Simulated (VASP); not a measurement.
# BaTiO3 (Pm-3m) in VASP: single point with PBEsol

Aim: the single point of BaTiO3 with PBEsol.

Everything below comes from runs of VASP 6.6.1. Logs are shortened: lines on timing, memory, paths and dates and some standing lists are left out, and cuts for length are marked.

## 1. The cell of the first run

Symmetry: Pm-3m, No. 221, cubic system. Conventional cell: a = 4.006 Å, b = 4.006 Å, c = 4.006 Å, α = 90.00°, β = 90.00°, γ = 90.00°. Within 3.7 Å of Ba (site symmetry m-3m) lie 12 O at 2.83 Å and 8 Ti at 3.47 Å. Within 2.7 Å of Ti (site symmetry m-3m) lie 6 O at 2.00 Å. O (site symmetry 4/mmm) has 2 Ti at 2.00 Å within 2.7 Å.

## 2. Single point, PBEsol

POSCAR

```
BaTiO3
1.0
    4.0060000000      0.0000000000      0.0000000000
    0.0000000000      4.0060000000      0.0000000000
    0.0000000000      0.0000000000      4.0060000000
Ba Ti O
1 1 3
Direct
    0.5000000000      0.5000000000      0.5000000000
    0.0000000000      0.0000000000      0.0000000000
    0.5000000000      0.0000000000      0.0000000000
    0.0000000000      0.0000000000      0.5000000000
    0.0000000000      0.5000000000      0.0000000000
```

INCAR.step1

```
SYSTEM = BaTiO3
PREC = Accurate ; ENCUT = 520
EDIFF = 1E-6 ; ISMEAR = 1
SIGMA = 0.02 ; LREAL = .False.
LASPH = .True. ; NELM = 120
ALGO = Normal ; ISIF = 2
LWAVE = .False. ; LCHARG = .True.
LMAXMIX = 4 ; GGA = PS
NBANDS = 28 ; GGA_COMPAT = .False.
NEDOS = 2001 ; LORBIT = 11
```

KPOINTS.step1

```
regular mesh
0
Gamma
  5 5 5
  0 0 0
```

INCAR.step2

```
SYSTEM = BaTiO3
PREC = Accurate ; ENCUT = 520
EDIFF = 1E-6 ; ISMEAR = -5
SIGMA = 0.02 ; LREAL = .False.
LASPH = .True. ; NELM = 120
ALGO = Normal ; ISIF = 2
LWAVE = .False. ; LCHARG = .False.
LMAXMIX = 4 ; GGA = PS
LORBIT = 10 ; NEDOS = 2001
ICHARG = 11 ; GGA_COMPAT = .False.
```

KPOINTS.step2

```
regular mesh
0
Gamma
  8 8 8
  0 0 0
```

Potentials or basis: VASP PAW PBE potentials, release 64 (Ba_sv, Ti_sv, O).

Command:

```sh
$ cat potpaw_PBE.64/Ba_sv/POTCAR potpaw_PBE.64/Ti_sv/POTCAR potpaw_PBE.64/O/POTCAR > POTCAR
$ cp INCAR.step1 INCAR
$ cp KPOINTS.step1 KPOINTS
$ mpirun -np 1 vasp_std > vasp.out
$ cp INCAR.step2 INCAR
$ cp KPOINTS.step2 KPOINTS
$ mpirun -np 1 vasp_std > vasp.out
```

OUTCAR:

```text
SYSTEM = BaTiO3
   PREC = Accurate
   ENCUT = 520
   EDIFF = 1E-6
   ISMEAR = -5
   LREAL = .False.
   LASPH = .True.
   NELM = 120
   ISIF = 2
   GGA = PS
   LORBIT = 10
   ICHARG = 11

 ion  position               nearest neighbor table
   1  0.500  0.500  0.500-   3 2.83   4 2.83   5 2.83   3 2.83   5 2.83   3 2.83   4 2.83   3 2.83
                             4 2.83   5 2.83   5 2.83   4 2.83   2 3.47   2 3.47   2 3.47   2 3.47
   2  0.000  0.000  0.000-   3 2.00   4 2.00   5 2.00   4 2.00   5 2.00   3 2.00   1 3.47   1 3.47
                             1 3.47   1 3.47   1 3.47   1 3.47   1 3.47   1 3.47
   3  0.500  0.000  0.000-   2 2.00   2 2.00   1 2.83   1 2.83   1 2.83   1 2.83
   4  0.000  0.000  0.500-   2 2.00   2 2.00   1 2.83   1 2.83   1 2.83   1 2.83
   5  0.000  0.500  0.000-   2 2.00   2 2.00   1 2.83   1 2.83   1 2.83   1 2.83

  LATTYP: Found a simple cubic cell.
 ALAT       =     4.0060000000

  Lattice vectors:

 A1 = (   4.0060000000,   0.0000000000,   0.0000000000)
 A2 = (   0.0000000000,   4.0060000000,   0.0000000000)
 A3 = (   0.0000000000,   0.0000000000,   4.0060000000)

Analysis of symmetry for initial positions (statically):
=====================================================================
 Subroutine PRICEL returns:
 Original cell was already a primitive cell.

 Routine SETGRP: Setting up the symmetry group for a
 simple cubic supercell.

 Subroutine GETGRP returns: Found 48 space group operations
 (whereof 48 operations were pure point group operations)
 out of a pool of 48 trial point group operations.

The static configuration has the point symmetry O_h .

Analysis of symmetry for dynamics (positions and initial velocities):
=====================================================================
 Subroutine PRICEL returns:
 Original cell was already a primitive cell.

 Routine SETGRP: Setting up the symmetry group for a
 simple cubic supercell.

 Subroutine GETGRP returns: Found 48 space group operations
 (whereof 48 operations were pure point group operations)
 out of a pool of 48 trial point group operations.

The dynamic configuration has the point symmetry O_h .

 Subroutine INISYM returns: Found 48 space group operations
 (whereof 48 operations are pure point group operations),
 and found     1 'primitive' translations

----------------------------------------------------------------------------------------

[... 110 lines left out ...]
   PSTRESS=    0.0 pullay stress
   NELECT =      40.0000    total number of electrons
   NUPDOWN=      -1.0000    fix difference up-down
   EMIN   =  10.00;   EMAX   =-10.00  energy-range for DOS
   EFERMI =   0.00;   METHOD = LEGACY
   ISMEAR =    -5;   SIGMA  =   0.02  broadening in eV -4-tet -1-fermi 0-gaus
   EFERMI_NEDOS =   21; number of points for ismear=-14 and -15
   IALGO  =     38    algorithm
   IMIX   =      4    mixing-type and parameters
     AMIX     =   0.40;   BMIX     =  1.00
     AMIX_MAG =   1.60;   BMIX_MAG =  1.00
  volume/ion in A,a.u.               =      12.86        86.77
  Fermi-wavevector in a.u.,A,eV,Ry     =   1.397603  2.641087 26.576187  1.953295
  Thomas-Fermi vector in A             =   2.520843
   LORBIT       =     10    0 simple, 1 ext, 2 COOP (PROOUT), +10 PAW based schemes
   GGA     = PS    functional components
   LHFCALC =     F    Hartree Fock is set to
   AEXX    =    0.0000 exact exchange contribution
   IVDW    =     0    specifies the selected vdW correction
   LEPSILON=     F    determine dielectric tensor
   LRPA    =     F    only Hartree local field effects (RPA)
 non-spin polarized calculation
 Fermi weights with tetrahedron method with Bloechl corrections
  energy-cutoff  :      520.00
  volume of cell :       64.29
 maximum number of plane-waves:      1751
 NGX is ok and might be reduce to    30

 number of electron      39.9999976 magnetization

 Free energy of the ion-electron system (eV)
  ---------------------------------------------------
  ext. energy  EPLUGINS =         0.00000000
  ---------------------------------------------------
  free energy    TOTEN  =       -41.97373520 eV

  energy without entropy =      -41.97373520  energy(sigma->0) =      -41.97373520

 E-fermi :   3.7020     XC(G=0): -11.5040

 val. band max:        3.6710536624   @ k =   0.5000   0.5000   0.5000
 cond. band min:       5.3605275486   @ k =   0.0000   0.0000   0.0000
 fundamental gap:      1.6894738862
 Fermi energy:         3.7019954717

 k-point     1 :       0.0000    0.0000    0.0000
  band No.  band energies     occupation
      1     -52.7173      2.00000
      2     -29.0390      2.00000
      3     -29.0390      2.00000
      4     -29.0390      2.00000
      5     -21.0932      2.00000
      6     -13.1383      2.00000
[... 637 lines left out ...]
     23       7.4859      0.00000
     24       8.8737      0.00000

 [... further k-points ...]

------------------------ aborting loop because EDIFF is reached ----------------------------------------

  FORCE on cell =-STRESS in cart. coord.  units (eV):
  Direction    XX          YY          ZZ          XY          YZ          ZX
  --------------------------------------------------------------------------------------
  -------------------------------------------------------------------------------------
  Total       -1.1150781     -1.1150781     -1.1150781     -0.0000000      0.0000000     -0.0000000
  in kB      -27.7896463    -27.7896463    -27.7896463     -0.0000000      0.0000000     -0.0000000
  external PRESSURE =     -27.7896463 kB  Pullay stress =       0.0000000 kB

 VOLUME and BASIS-vectors are now :
 -----------------------------------------------------------------------------
  energy-cutoff  :      520.00
  volume of cell :       64.29
      direct lattice vectors                 reciprocal lattice vectors
     4.006000000  0.000000000  0.000000000     0.249625562  0.000000000  0.000000000
     0.000000000  4.006000000  0.000000000     0.000000000  0.249625562  0.000000000
     0.000000000  0.000000000  4.006000000     0.000000000  0.000000000  0.249625562

 POSITION                                       TOTAL-FORCE (eV/Angst)
 -----------------------------------------------------------------------------------
      2.00300      2.00300      2.00300         0.000000      0.000000      0.000000
      0.00000      0.00000      0.00000         0.000000      0.000000      0.000000
      2.00300      0.00000      0.00000         0.000000      0.000000      0.000000
      0.00000      0.00000      2.00300         0.000000      0.000000      0.000000
      0.00000      2.00300      0.00000         0.000000      0.000000      0.000000
 -----------------------------------------------------------------------------------
    total drift:                                0.000000     -0.000000      0.000000

  FREE ENERGIE OF THE ION-ELECTRON SYSTEM (eV)
  ---------------------------------------------------
  free  energy   TOTEN  =       -41.9737351984 eV

  energy  without entropy=      -41.9737351984  energy(sigma->0) =      -41.97373520

 total charge

# of ion       s       p       d       tot
------------------------------------------
    1        2.003   5.633   0.335   7.971
    2        2.212   6.272   1.706  10.190
    3        1.559   3.444   0.000   5.003
    4        1.559   3.444   0.000   5.003
    5        1.559   3.444   0.000   5.003
--------------------------------------------------
tot          8.890  22.238   2.041  33.169
```

OUTCAR.step1:

```text
SYSTEM = BaTiO3
   PREC = Accurate
   ENCUT = 520
   EDIFF = 1E-6
   ISMEAR = 1
   LREAL = .False.
   LASPH = .True.
   NELM = 120
   ISIF = 2
   GGA = PS
[... 531 lines left out ...]

  FREE ENERGIE OF THE ION-ELECTRON SYSTEM (eV)
  ---------------------------------------------------
  free  energy   TOTEN  =       -41.9705085329 eV

  energy  without entropy=      -41.9705869099  energy(sigma->0) =      -41.97053466

 total charge

# of ion       s       p       d       tot
------------------------------------------
    1        2.003   5.633   0.335   7.971
    2        2.211   6.273   1.704  10.188
    3        1.559   3.445   0.000   5.003
    4        1.559   3.445   0.000   5.003
    5        1.559   3.445   0.000   5.003
--------------------------------------------------
tot          8.890  22.241   2.039  33.169
```

It took 24 s on 1 thread of Intel Xeon 6975P-C (Granite Rapids), shared host; peak memory 0.19 GiB.

What came out:

```yaml
Valence_electrons_inside_the_program's_atomic_spheres: Ba 7.97; Ti 10.19; O 5.00
```

Levels at points of the mesh, in eV from the valence-band top:
```csv
k point,band 16,band 17,band 18,band 19,band 20,band 21,band 22,band 23,band 24
"(0.00, 0.00, 0.00)",-1.11,-1.11,-0.15,-0.15,-0.15,1.69,1.69,1.69,3.91
"(0.50, 0.00, 0.00)",-1.96,-1.85,-1.85,-0.72,-0.72,1.85,3.47,3.47,3.92
"(0.50, 0.50, 0.00)",-2.73,-1.75,-0.88,-0.88,-0.09,3.48,3.48,3.89,4.76
"(0.50, 0.50, 0.50)",-2.42,-2.42,0.00,0.00,0.00,4.15,4.15,4.15,6.62
```

Caveat: the PAW data sets were made with another functional, which shifts forces and pressure a little; spin-orbit coupling is left out, which moves the levels of the heavy elements.
